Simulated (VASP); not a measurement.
# Tl (P6_3/mmc) in VASP: single point with PBE+D3(BJ)

Aim: the single point of Tl with PBE+D3(BJ).

Program: VASP 6.6.1. These are calculated values, not measurements. Logs are shortened: lines on timing, memory, paths and dates and some standing lists are left out, and cuts for length are marked.

## 1. The cell of the first run

It takes space group P6_3/mmc (No. 194, hexagonal). The conventional cell has a = 3.649 Å, b = 3.649 Å, c = 11.870 Å, α = 90.00°, β = 90.00°, γ = 120.00°. Within 4.8 Å of Tl (site symmetry -3m) lie 12 Tl at 3.64 to 3.65 Å. Within 4.8 Å of Tl (site symmetry -6m2) lie 12 Tl at 3.64 to 3.65 Å.

## 2. Single point, PBE+D3(BJ)

File INCAR:

```
SYSTEM = Tl
ALGO = Normal
EDIFF = 1E-6
ENCUT = 500
GGA = PE
GGA_COMPAT = .FALSE.
ISIF = 2
ISMEAR = 0
IVDW = 12
LASPH = .TRUE.
LCHARG = .FALSE.
LREAL = .FALSE.
LWAVE = .FALSE.
NBANDS = 34
NELM = 120
PREC = Accurate
SIGMA = 0.1
```

File KPOINTS:

```
k-points
0
G
  6 6 2
  0 0 0
```

File POSCAR:

```
Tl
1.0
    3.6487630707      0.0000000000      0.0000000000
   -1.8243815353      3.1599215117      0.0000000000
    0.0000000000      0.0000000000     11.8701147190
Tl
4
Direct
    0.0000000000      0.0000000000      0.0000000000
    0.3333333333      0.6666666667      0.7500000000
    0.0000000000      0.0000000000      0.5000000000
    0.6666666667      0.3333333333      0.2500000000
```

Potentials or basis: VASP PAW PBE potentials, release 64 (Tl_d).

Run with:

```console
$ cat potpaw_PBE.64/Tl_d/POTCAR > POTCAR
$ mpirun -np 1 vasp_std > vasp.out
```

OUTCAR:

```text
SYSTEM = Tl
   EDIFF = 1E-6
   ENCUT = 500
   GGA = PE
   ISIF = 2
   ISMEAR = 0
   IVDW = 12
   LASPH = .TRUE.
   LREAL = .FALSE.
   NELM = 120
   PREC = Accurate
 IVDW          = 12

 ion  position               nearest neighbor table
   1  0.000  0.000  0.000-   2 3.64   4 3.64   4 3.64   2 3.64   4 3.64   2 3.64
   2  0.333  0.667  0.750-   1 3.64   3 3.64   1 3.64   3 3.64   1 3.64   3 3.64
   3  0.000  0.000  0.500-   2 3.64   4 3.64   4 3.64   2 3.64   4 3.64   2 3.64
   4  0.667  0.333  0.250-   1 3.64   3 3.64   1 3.64   3 3.64   1 3.64   3 3.64

  LATTYP: Found a hexagonal cell.
 ALAT       =     3.6487630707
 C/A-ratio  =     3.2531886804

  Lattice vectors:

 A1 = (   3.6487630707,   0.0000000000,   0.0000000000)
 A2 = (  -1.8243815353,   3.1599215117,   0.0000000000)
 A3 = (   0.0000000000,   0.0000000000,  11.8701147190)

Analysis of symmetry for initial positions (statically):
=====================================================================
 Subroutine PRICEL returns:
 Original cell was already a primitive cell.

 Routine SETGRP: Setting up the symmetry group for a
 hexagonal supercell.

 Subroutine GETGRP returns: Found 24 space group operations
 (whereof 12 operations were pure point group operations)
 out of a pool of 24 trial point group operations.

The static configuration has the point symmetry D_3d.
 The point group associated with its full space group is D_6h.

Analysis of symmetry for dynamics (positions and initial velocities):
=====================================================================
 Subroutine PRICEL returns:
 Original cell was already a primitive cell.

 Routine SETGRP: Setting up the symmetry group for a
 hexagonal supercell.

 Subroutine GETGRP returns: Found 24 space group operations
 (whereof 12 operations were pure point group operations)
 out of a pool of 24 trial point group operations.

The dynamic configuration has the point symmetry D_3d.
 The point group associated with its full space group is D_6h.

 Subroutine INISYM returns: Found 24 space group operations
 (whereof 12 operations are pure point group operations),
 and found     1 'primitive' translations

----------------------------------------------------------------------------------------

                                     Primitive cell

  volume of cell :     136.8601

  direct lattice vectors                    reciprocal lattice vectors
     3.648763071  0.000000000  0.000000000     0.274065479  0.158231778  0.000000000
    -1.824381535  3.159921512  0.000000000     0.000000000  0.316463557  0.000000000
[... 81 lines left out ...]
   NSW    =      0    number of steps for IOM
   IBRION =     -1    ionic relax: 0-MD 1-quasi-New 2-CG
   NFREE  =      0    steps in history (QN), initial steepest desc. (CG)
   ISIF   =      2    stress and relaxation
   ISYM   =      2    0-nonsym 1-usesym 2-fastsym
   POTIM  = 0.5000    time-step for ionic-motion
   TEBEG  =    0.0;   TEEND  =   0.0 temperature during run
   PSTRESS=    0.0 pullay stress
   NELECT =      52.0000    total number of electrons
   NUPDOWN=      -1.0000    fix difference up-down
   EMIN   =  10.00;   EMAX   =-10.00  energy-range for DOS
   EFERMI =   0.00;   METHOD = LEGACY
   ISMEAR =     0;   SIGMA  =   0.10  broadening in eV -4-tet -1-fermi 0-gaus
   EFERMI_NEDOS =   21; number of points for ismear=-14 and -15
   IALGO  =     38    algorithm
   IMIX   =      4    mixing-type and parameters
     AMIX     =   0.40;   BMIX     =  1.00
     AMIX_MAG =   1.60;   BMIX_MAG =  1.00
  volume/ion in A,a.u.               =      34.22       230.89
  Fermi-wavevector in a.u.,A,eV,Ry     =   1.185724  2.240694 19.128998  1.405942
  Thomas-Fermi vector in A             =   2.321912
   LORBIT       =      0    0 simple, 1 ext, 2 COOP (PROOUT), +10 PAW based schemes
   GGA     = PE    functional components
   LHFCALC =     F    Hartree Fock is set to
   AEXX    =    0.0000 exact exchange contribution
   IVDW    =    12    specifies the selected vdW correction
   LEPSILON=     F    determine dielectric tensor
   LRPA    =     F    only Hartree local field effects (RPA)
 non-spin polarized calculation
 Gauss-broadening in eV      SIGMA  =   0.10
  energy-cutoff  :      500.00
  volume of cell :      136.86
 maximum number of plane-waves:      3523
 NGX is ok and might be reduce to    28
   NGX = 13   NGY = 13   NGZ = 43

 number of electron      52.0000009 magnetization

 Free energy of the ion-electron system (eV)
  ---------------------------------------------------
  ext. energy  EPLUGINS =         0.00000000
  ---------------------------------------------------
  free energy    TOTEN  =        -8.71725881 eV

  energy without entropy =       -8.69742874  energy(sigma->0) =       -8.70734377

 E-fermi :   4.8762     XC(G=0):  -9.3271

 val. band max:        4.8542532702   @ k =   0.3333   0.1667   0.0000
 cond. band min:       4.9676490690   @ k =   0.3333   0.1667   0.5000
 fundamental gap:      0.1133957988
 Fermi energy:         4.8761991064

 k-point     1 :       0.0000    0.0000    0.0000
  band No.  band energies     occupation
      1      -6.6637      2.00000
      2      -6.6080      2.00000
      3      -6.6017      2.00000
      4      -6.5794      2.00000
      5      -6.5794      2.00000
      6      -6.5731      2.00000
[... 507 lines left out ...]
     33       9.5255      0.00000
     34       9.5255      0.00000

------------------------ aborting loop because EDIFF is reached ----------------------------------------

 Edisp (eV)   -1.13992

 E8    (eV) :    -0.5956

  FORCE on cell =-STRESS in cart. coord.  units (eV):
  Direction    XX          YY          ZZ          XY          YZ          ZX
  --------------------------------------------------------------------------------------
  -------------------------------------------------------------------------------------
  Total      -3.03347    -3.03347    -2.46537    -0.00000     0.00000     0.00000
  in kB     -35.51185   -35.51185   -28.86128    -0.00000     0.00000     0.00000
  external pressure =      -33.29 kB  Pullay stress =        0.00 kB

 VOLUME and BASIS-vectors are now :
 -----------------------------------------------------------------------------
  energy-cutoff  :      500.00
  volume of cell :      136.86
      direct lattice vectors                 reciprocal lattice vectors
     3.648763071  0.000000000  0.000000000     0.274065479  0.158231778  0.000000000
    -1.824381535  3.159921512  0.000000000     0.000000000  0.316463557  0.000000000
     0.000000000  0.000000000 11.870114719     0.000000000  0.000000000  0.084245184

 POSITION                                       TOTAL-FORCE (eV/Angst)
 -----------------------------------------------------------------------------------
      0.00000      0.00000      0.00000         0.000000     -0.000000      0.000000
     -0.00000      2.10661      8.90259        -0.000000     -0.000000     -0.000000
      0.00000      0.00000      5.93506         0.000000     -0.000000      0.000000
      1.82438      1.05331      2.96753        -0.000000      0.000000     -0.000000
 -----------------------------------------------------------------------------------
    total drift:                                0.000000      0.000000      0.000000

  FREE ENERGIE OF THE ION-ELECTRON SYSTEM (eV)
  ---------------------------------------------------
  free  energy   TOTEN  =        -9.8571751518 eV

  energy  without entropy=       -9.8373450810  energy(sigma->0) =       -9.84726012
```

OSZICAR:

```text
N       E                     dE             d eps       ncg     rms          rms(c)
DAV:   1     0.276744832007E+03    0.27674E+03   -0.26535E+04   968   0.136E+03
DAV:   2    -0.173688592998E+01   -0.27848E+03   -0.27355E+03  1036   0.309E+02
DAV:   3    -0.871459742826E+01   -0.69777E+01   -0.68637E+01  1074   0.400E+01
DAV:   4    -0.878326124401E+01   -0.68664E-01   -0.68519E-01  1026   0.381E+00
DAV:   5    -0.878441790372E+01   -0.11567E-02   -0.11566E-02  1044   0.526E-01    0.256E+00
DAV:   6    -0.872626554816E+01    0.58152E-01   -0.11946E-01  1020   0.197E+00    0.190E+00
DAV:   7    -0.871772795285E+01    0.85376E-02   -0.54561E-02   996   0.131E+00    0.744E-01
DAV:   8    -0.871722151212E+01    0.50644E-03   -0.39444E-03   986   0.365E-01    0.399E-02
DAV:   9    -0.871724232413E+01   -0.20812E-04   -0.32213E-05  1106   0.370E-02    0.171E-02
DAV:  10    -0.871725838690E+01   -0.16063E-04   -0.18105E-05   984   0.253E-02    0.175E-03
DAV:  11    -0.871725880995E+01   -0.42306E-06   -0.62690E-07   522   0.587E-03
   1 F= -.98571752E+01 E0= -.98472601E+01  d E =-.198301E-01
```

stdout:

```text
POSCAR found type information on POSCAR Tl
 POSCAR found :  1 types and       4 ions
 scaLAPACK will be used
 LDA part: xc-table for (Slater+PW92), standard interpolation
 POSCAR, INCAR and KPOINTS ok, starting setup
 FFT: planning ... GRIDC
 FFT: planning ... GRID_SOFT
 FFT: planning ... GRID
 WAVECAR not read
 entering main loop
```

It took 54 s on 1 thread of Intel Xeon 8259CL, shared host; peak memory 0.26 GiB.

Results:

```
Free energy                : -9.8572 eV
Pressure                   : -3.3 GPa
Band gap on the k mesh     : zero (bands 26 and 27 overlap by 3.48 eV)
Dispersion energy per atom : -0.285 eV
```

Stress tensor (GPa, compression positive):
```
-3.55  0.00  0.00
 0.00 -3.55  0.00
 0.00  0.00 -2.89
```

Levels at points of the mesh, in eV from the Fermi level:
```
           k point  band 23  band 24  band 25  band 26  band 27  band 28  band 29  band 30
(0.00, 0.00, 0.00)    -7.81    -5.35    -2.23     2.56     2.57     7.01     7.01     7.78
(0.50, 0.00, 0.00)    -4.84    -4.25    -2.08    -1.78    -0.36     0.10     1.75     2.55
(0.00, 0.00, 0.50)    -6.44    -6.44    -0.55    -0.55     6.19     6.19     7.22     7.22
(0.50, 0.00, 0.50)    -4.56    -4.56    -1.51    -1.51    -0.84    -0.84     3.07     3.07
```

Caveat: the cell stands under tension; spin-orbit coupling is left out, which moves the levels of the heavy elements.

The gap in the log of VASP goes by the Fermi energy; the results here count the filled bands.